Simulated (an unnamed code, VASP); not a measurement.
One calculation of KCl, two programs

Contents of INCAR:

```
PREC = Accurate
ENCUT = 520
EDIFF = 1E-8
ISMEAR = -1
SIGMA = 0.03
LREAL = False
LASPH = True
NELM = 100
ALGO = Normal
ISIF = 2
LWAVE = False
LCHARG = False
GGA = CA
LEFG = True
NBANDS = 15
```

KPOINTS

```
regular mesh
0
Gamma
  7 7 7
```

Contents of POSCAR:

```
KCl
1.0
    0.0000000000      3.1561000000      3.2192220000
    3.1561000000      0.0000000000      3.2192220000
    3.1561000000      3.1561000000      0.0000000000
K Cl
1 1
Direct
    0.0000000000      0.0000000000      0.0000000000
    0.5000000000      0.5000000000      0.5000000000
```

Input for the unnamed code:

```yaml
crystal:
  lattice:
    - [0.0, 3.1561, 3.219222]
    - [3.1561, 0.0, 3.219222]
    - [3.1561, 3.1561, 0.0]
  atoms:
    - { symbol: K, position: [0.0, 0.0, 0.0] }
    - { symbol: Cl, position: [0.5, 0.5, 0.5] }
kpoints:
  mp_grid: { grid: [7, 7, 7] }
scf:
  occupations: { method: fermi_dirac, width: 0.03 }
hamiltonian:
  xc: lda
  pseudopotentials: { kind: all_electron, datasets: crystal }
output:
  forces: true
  stress: true
  eigenvalues: true
  efg: { contact_densities: true }
```

Change from the starting cell: zz strain of +2 %, crystal datasets.

Alike in both runs: task electric field gradients; functional LDA; k mesh 7 × 7 × 7; occupations fermi-dirac, width 0.03 eV; no spin polarisation.

|  | VASP | unnamed code |
| --- | --- | --- |
| version | VASP 6.6.1 | unnamed code |
| potentials or method | VASP PAW LDA potentials, release 64 (K_sv, Cl), cutoff 520 eV | all-electron PAW with datasets made for the crystal, scalar-relativistic |

```csv
,VASP,unnamed code,unnamed code less VASP
gap on the k mesh at the Fermi level (eV),4.65,4.65,-0.004
pressure (GPa),-2.3,-2.3,-0.03
"traceless stress, the component that is largest in VASP (GPa)",-0.30,-0.29,+0.010
size of Vzz on the site where it differs most (V/Å²),3.5,3.4,-0.10
```

LDA's correlation is that of Perdew and Zunger in VASP and of Perdew and Wang (1992) in the unnamed code. The unnamed code ran all-electron here, and VASP with PAW potentials.

Cost of the runs:

|  | unnamed code | VASP |
| --- | --- | --- |
| wall time | 5.8 s | not given |
| run on | 1 thread | 1 core |
| processor | Arm Neoverse N1 | Intel Xeon Platinum 8259CL (Skylake/Cascade Lake) |
| launch command | `dft run input.yaml --threads 1 --pin off --max-ram 3072MiB --backend cpu --events-out ev --progress --plain --runs-dir out` | `mpirun -np 1 vasp_std > vasp.out` |

Each run was timed once on a shared host, so it is rough. A time includes anything else that the run computed. The unnamed code was a development build.
